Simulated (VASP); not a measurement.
# Pt (I4_1/amd) in VASP: relaxation of cell and atoms with PBE

Aim: the relaxation of cell and atoms of Pt with PBE.

Program: VASP 6.6.1. These are calculated values, not measurements. Logs are shortened: lines on timing, memory, paths and dates and some standing lists are left out, and cuts for length are marked.

## Step 1: The cell of the first run

It takes space group I4_1/amd (No. 141, tetragonal). The conventional cell has a = 4.283 Å, b = 4.283 Å, c = 2.356 Å, α = 90.00°, β = 90.00°, γ = 90.00°. Pt (site symmetry -4m2) has 10 Pt at 2.22 to 2.78 Å within 2.9 Å.

## Step 2: Relaxation of cell and atoms, PBE, target pressure 260 GPa, at which the enthalpy is minimised

Input file INCAR:

```
PREC = Accurate ; ENCUT = 600
EDIFF = 1E-6 ; ISMEAR = -1
SIGMA = 0.05 ; LREAL = F
LASPH = T ; NELM = 80
ALGO = Normal ; ISIF = 3
LWAVE = F ; LCHARG = F
GGA = PE ; IBRION = 2
NSW = 60 ; EDIFFG = -0.005
PSTRESS = 2600.0
```

Input file KPOINTS:

```
Automatic mesh
0
Gamma
  18 18 18
```

Input file POSCAR:

```
Pt
1.0
   -2.1414001017      2.1414001017      1.1777700560
    2.1414001017     -2.1414001017      1.1777700560
    2.1414001017      2.1414001017     -1.1777700560
Pt
2
Direct
   -0.3750000000     -0.1250000000     -0.2500000000
    0.3750000000      0.1250000000      0.2500000000
```

Potentials or basis: VASP PAW PBE potentials, release 64 (Pt).

On the command line:

```
$ cat potpaw_PBE.64/Pt/POTCAR > POTCAR
$ mpirun -np 1 vasp_std > vasp.out
```

OUTCAR:

```text
PREC = Accurate
   ENCUT = 600
   EDIFF = 1E-6
   ISMEAR = -1
   LREAL = F
   LASPH = T
   NELM = 80
   ISIF = 3
   GGA = PE
   IBRION = 2
   NSW = 60
   EDIFFG = -0.005
   PSTRESS = 2600.0

 ion  position               nearest neighbor table
   1  0.625  0.875  0.750-   2 2.22   2 2.22   2 2.22   2 2.22   2 2.78   2 2.78   2 2.78   2 2.78

   2  0.375  0.125  0.250-   1 2.22   1 2.22   1 2.22   1 2.22   1 2.78   1 2.78   1 2.78   1 2.78

  LATTYP: Found a body centered tetragonal cell.
 ALAT       =     4.2828002034
 C/A-ratio  =     0.5500000000

  Lattice vectors:

 A1 = (  -2.1414001017,   2.1414001017,   1.1777700560)
 A2 = (   2.1414001017,  -2.1414001017,   1.1777700560)
 A3 = (   2.1414001017,   2.1414001017,  -1.1777700560)

Analysis of symmetry for initial positions (statically):
=====================================================================
 Subroutine PRICEL returns:
 Original cell was already a primitive cell.

 Routine SETGRP: Setting up the symmetry group for a
 body centered tetragonal supercell.

 Subroutine GETGRP returns: Found 16 space group operations
 (whereof  4 operations were pure point group operations)
 out of a pool of 16 trial point group operations.

The static configuration has the point symmetry C_2h.
 The point group associated with its full space group is D_4h.

Analysis of symmetry for dynamics (positions and initial velocities):
=====================================================================
 Subroutine PRICEL returns:
 Original cell was already a primitive cell.

 Routine SETGRP: Setting up the symmetry group for a
 body centered tetragonal supercell.

 Subroutine GETGRP returns: Found 16 space group operations
 (whereof  4 operations were pure point group operations)
 out of a pool of 16 trial point group operations.

The dynamic configuration has the point symmetry C_2h.
 The point group associated with its full space group is D_4h.

 Subroutine INISYM returns: Found 16 space group operations
 (whereof  4 operations are pure point group operations),
 and found     1 'primitive' translations

----------------------------------------------------------------------------------------

                                     Primitive cell

  volume of cell :      21.6031

  direct lattice vectors                    reciprocal lattice vectors
    -2.141400102  2.141400102  1.177770056     0.000000000  0.233492097  0.424531085
     2.141400102 -2.141400102  1.177770056     0.233492097  0.000000000  0.424531085
     2.141400102  2.141400102 -1.177770056     0.233492097  0.233492097  0.000000000

  length of vectors
     3.249358567  3.249358567  3.249358567     0.484505110  0.484505110  0.330207690

  position of ions in fractional coordinates (direct lattice)
     0.625000000  0.875000000  0.750000000
     0.375000000  0.125000000  0.250000000

  ion indices of the primitive-cell ions
   primitive index   ion index
                 1           1
                 2           2

----------------------------------------------------------------------------------------

 KPOINTS: Automatic mesh

Automatic generation of k-mesh.
 Grid dimensions read from file:
 generate k-points for:   18   18   18

 Generating k-lattice:

  Cartesian coordinates                     Fractional coordinates (reciprocal lattice)
     0.000000000  0.012971783  0.023585060     0.055555556  0.000000000 -0.000000000
     0.012971783  0.000000000  0.023585060     0.000000000  0.055555556 -0.000000000
     0.012971783  0.012971783  0.000000000     0.000000000  0.000000000  0.055555556

  Length of vectors
     0.026916951  0.026916951  0.018344872

  Shift w.r.t. Gamma in fractional coordinates (k-lattice)
     0.000000000  0.000000000  0.000000000

 Subroutine IBZKPT returns following result:
 ===========================================

 Found    480 irreducible k-points:

 Following reciprocal coordinates:
            Coordinates               Weight
  0.000000  0.000000  0.000000      1.000000
  0.055556 -0.000000  0.000000      8.000000
  0.111111 -0.000000  0.000000      8.000000
  0.166667  0.000000  0.000000      8.000000
  0.222222  0.000000  0.000000      8.000000
  0.277778  0.000000  0.000000      8.000000
[... 16 lines left out ...]
 -0.277778  0.055556  0.000000     16.000000
 -0.222222  0.055556  0.000000     16.000000
 [... further k-points ...]
   k-points           NKPTS =    480   k-points in BZ     NKDIM =    480   number of bands    NBANDS=     14
   number of dos      NEDOS =    301   number of ions     NIONS =      2
   total plane-waves  NPLWV =  21952
   dimension x,y,z NGX =    28 NGY =   28 NGZ =   28
   dimension x,y,z NGXF=    56 NGYF=   56 NGZF=   56
   ions per type =               2
   NGX,Y,Z   is equivalent  to a cutoff of  14.33, 14.33, 14.33 a.u.
   NGXF,Y,Z  is equivalent  to a cutoff of  28.65, 28.65, 28.65 a.u.
 SYSTEM =  unknown system
   PREC   = accura    normal or accurate (medium, high low for compatibility)
   ISTART =      0    job   : 0-new  1-cont  2-samecut
   ICHARG =      2    charge: 1-file 2-atom 10-const
   ISPIN  =      1    spin polarized calculation?
   LNONCOLLINEAR =      F non collinear calculations
   LSORBIT =      F    spin-orbit coupling
   LASPH  =      T    aspherical Exc in radial PAW
   ENCUT  =  600.0 eV  44.10 Ry    6.64 a.u.   6.49  6.49  6.49*2*pi/ulx,y,z
   NELM   =     80;   NELMIN=  2; NELMDL= -5     # of ELM steps
   EDIFF  = 0.1E-05   stopping-criterion for ELM
   LREAL  =      F    real-space projection
   EDIFFG = -.5E-02   stopping-criterion for IOM
   NSW    =     60    number of steps for IOM
   IBRION =      2    ionic relax: 0-MD 1-quasi-New 2-CG
   NFREE  =      1    steps in history (QN), initial steepest desc. (CG)
   ISIF   =      3    stress and relaxation
   ISYM   =      2    0-nonsym 1-usesym 2-fastsym
   POTIM  = 0.5000    time-step for ionic-motion
   TEBEG  =    0.0;   TEEND  =   0.0 temperature during run
   PSTRESS= 2600.0 pullay stress
   NELECT =      20.0000    total number of electrons
   NUPDOWN=      -1.0000    fix difference up-down
   EMIN   =  10.00;   EMAX   =-10.00  energy-range for DOS
   EFERMI =   0.00;   METHOD = LEGACY
   ISMEAR =    -1;   SIGMA  =   0.05  broadening in eV -4-tet -1-fermi 0-gaus
   EFERMI_NEDOS =   21; number of points for ismear=-14 and -15
   IALGO  =     38    algorithm
   IMIX   =      4    mixing-type and parameters
     AMIX     =   0.40;   BMIX     =  1.00
     AMIX_MAG =   1.60;   BMIX_MAG =  1.00
  volume/ion in A,a.u.               =      10.80        72.89
  Fermi-wavevector in a.u.,A,eV,Ry     =   1.595559  3.015169 34.637814  2.545808
  Thomas-Fermi vector in A             =   2.693458
   LORBIT       =      0    0 simple, 1 ext, 2 COOP (PROOUT), +10 PAW based schemes
   GGA     = PE    functional components
   LHFCALC =     F    Hartree Fock is set to
   AEXX    =    0.0000 exact exchange contribution
   IVDW    =     0    specifies the selected vdW correction
   LEPSILON=     F    determine dielectric tensor
   LRPA    =     F    only Hartree local field effects (RPA)
 conjugate gradient relaxation of ions
 non-spin polarized calculation
  energy-cutoff  :      600.00
  volume of cell :       21.60
 maximum number of plane-waves:       741
 NGX is ok and might be reduce to    28

--------------------------------------- Ionic step        1  -------------------------------------------

 number of electron      20.0000002 magnetization

 Free energy of the ion-electron system (eV)
  ---------------------------------------------------
  ext. energy  EPLUGINS =         0.00000000
  ---------------------------------------------------
  free energy    TOTEN  =        -3.72082722 eV

  energy without entropy =       -3.71060542  energy(sigma->0) =       -3.71571632

------------------------ aborting loop because EDIFF is reached ----------------------------------------

  FORCE on cell =-STRESS in cart. coord.  units (eV):
  Direction    XX          YY          ZZ          XY          YZ          ZX
  --------------------------------------------------------------------------------------
  -------------------------------------------------------------------------------------
  Total       44.2858059     44.2858059     38.9127049      0.0000000     -0.0000000     -0.0000000
  in kB     3284.4223386   3284.4223386   2885.9304836      0.0000000     -0.0000000     -0.0000000
  external PRESSURE =     551.5917203 kB  Pullay stress =    2600.0000000 kB
[... 25 lines left out ...]
--------------------------------------- Ionic step        2  -------------------------------------------

 number of electron      20.0000006 magnetization

 E-fermi :   8.4773     XC(G=0): -12.4557

 val. band max:        8.4764017073   @ k =  -0.2222   0.4444   0.1667
 cond. band min:       8.4777877372   @ k =   0.4444   0.1111   0.0000
 fundamental gap:      0.0013860298
 Fermi energy:         8.4772973775

 k-point     1 :       0.0000    0.0000    0.0000
  band No.  band energies     occupation
      1      -0.0678      2.00000
      2       2.9812      2.00000
      3       3.0665      2.00000
      4       3.4400      2.00000
      5       3.6604      2.00000
      6       7.8373      1.99999
      7       7.8373      1.99999
      8       7.8656      1.99999
      9       7.8656      1.99999
     10       8.5903      0.18896
     11       9.6584      0.00000
     12      12.8222      0.00000
     13      12.8222      0.00000
     14      17.6081      0.00000
[... 462 lines left out ...]
  energy  without entropy=       -5.9558243910  energy(sigma->0) =       -5.96170668

  enthalpy is  TOTEN    =        31.1802064262 eV   P V=       37.1477953957

[... ionic steps 4 to 11 ...]

--------------------------------------- Ionic step       12  -------------------------------------------

 number of electron      19.9999998 magnetization

------------------------ aborting loop because EDIFF is reached ----------------------------------------
[... 71 lines left out ...]
--------------------------------------- Ionic step       14  -------------------------------------------

 number of electron      19.9999998 magnetization

 Free energy of the ion-electron system (eV)
  ---------------------------------------------------
  ext. energy  EPLUGINS =         0.00000000
  ---------------------------------------------------
  free energy    TOTEN  =        -5.35905644 eV

  energy without entropy =       -5.34830733  energy(sigma->0) =       -5.35368188

 E-fermi :  17.9233     XC(G=0): -15.2110

 val. band max:       17.9207643101   @ k =   0.3333   0.1667   0.0000
 cond. band min:      17.9314235360   @ k =  -0.2222   0.1111   0.0000
 fundamental gap:      0.0106592259
 Fermi energy:        17.9232773582

 k-point     1 :       0.0000    0.0000    0.0000
  band No.  band energies     occupation
      1       4.1686      2.00000
      2       6.4274      2.00000
      3       7.9524      2.00000
      4       8.7471      2.00000
      5       9.6334      2.00000
      6      15.3383      2.00000
      7      15.3383      2.00000
      8      15.4057      2.00000
      9      15.4057      2.00000
     10      18.8141      0.00000
     11      20.8687      0.00000
     12      23.3321      0.00000
     13      23.3321      0.00000
     14      34.8746      0.00000
[... 424 lines left out ...]
  energy  without entropy=       -5.3483073251  energy(sigma->0) =       -5.35368188

  enthalpy is  TOTEN    =        31.1461653428 eV   P V=       36.5052217807

 reached required accuracy - stopping structural energy minimisation
```

Wall time 12 min (1 thread of Intel Xeon Platinum 8488C (Sapphire Rapids), shared host); peak memory 0.34 GiB.

Results:

```yaml
Free_energy: -5.3591 eV
Relaxed_volume: 11.25 Å³/atom
Relaxed_cell: a = 3.310 Å, b = 3.310 Å, c = 3.310 Å, α = 97.24°, β = 97.24°, γ = 138.41°
Space_group_after_relaxing_to_0.1_Å: I4_1/amd (No. 141)
Energy_change_on_relaxing_the_run_minimises_the_enthalpy: -819.1 meV/atom
Ionic_steps: 14
Pressure_after_relaxing: 260.0 GPa
Band_gap_on_the_k_mesh: zero (bands 10 and 11 overlap by 3.54 eV)
```

Step by step:
| step | energy change (eV) | largest force (eV/Å) | pressure (GPa) | volume (Å³) |
| --- | --- | --- | --- | --- |
| 1 | 0.0000 | 0.0000 | 315.16 | 21.60 |
| 2 | -7.6826 | 0.0000 | -2.62 | 35.29 |
| 3 | -2.2468 | 0.0000 | 238.69 | 22.89 |
| 4 | -1.7458 | 0.0000 | 255.91 | 22.57 |
| 5 | -1.7140 | 0.0000 | 257.00 | 22.55 |
| 6 | -1.0163 | 0.0000 | 278.14 | 22.24 |
| 7 | -1.6302 | 0.0000 | 260.26 | 22.49 |
| 8 | -1.6230 | 0.0000 | 260.51 | 22.49 |
| 9 | -1.6209 | 0.0000 | 260.59 | 22.48 |
| 10 | -1.7633 | 0.0000 | 255.67 | 22.57 |
| 11 | -1.6367 | 0.0000 | 260.05 | 22.49 |
| 12 | -1.6374 | 0.0000 | 260.03 | 22.49 |
| 13 | -1.6403 | 0.0000 | 259.92 | 22.50 |
| 14 | -1.6382 | 0.0000 | 259.99 | 22.50 |

Final structure:
```xyz
2
Lattice="-2.1878 2.1878 1.1750 2.1878 -2.1878 1.1750 2.1878 2.1878 -1.1750" Properties=species:S:1:pos:R:3 pbc="T T T"
Pt    2.1878    1.0939    0.8812
Pt    0.0000    1.0939    0.2937
```

Levels at points of the mesh, in eV from the Fermi level:
```tsv
k point	band 7	band 8	band 9	band 10	band 11	band 12	band 13	band 14
(0.00, 0.00, 0.00)	-2.58	-2.52	-2.52	0.89	2.95	5.41	5.41	16.95
(0.50, 0.00, 0.00)	-3.04	-2.36	-0.60	-0.43	3.76	7.72	8.56	9.18
(0.50, 0.50, 0.00)	-3.88	-3.88	-1.08	-1.08	-0.60	-0.60	13.27	13.27
(0.50, 0.50, 0.50)	-2.79	-2.79	-1.91	-1.91	-1.82	-1.82	8.07	8.07
```

Caveat: the cell is relaxed towards a set pressure, so the run minimises the enthalpy, not the energy; spin-orbit coupling is left out, which moves the levels of the heavy elements.
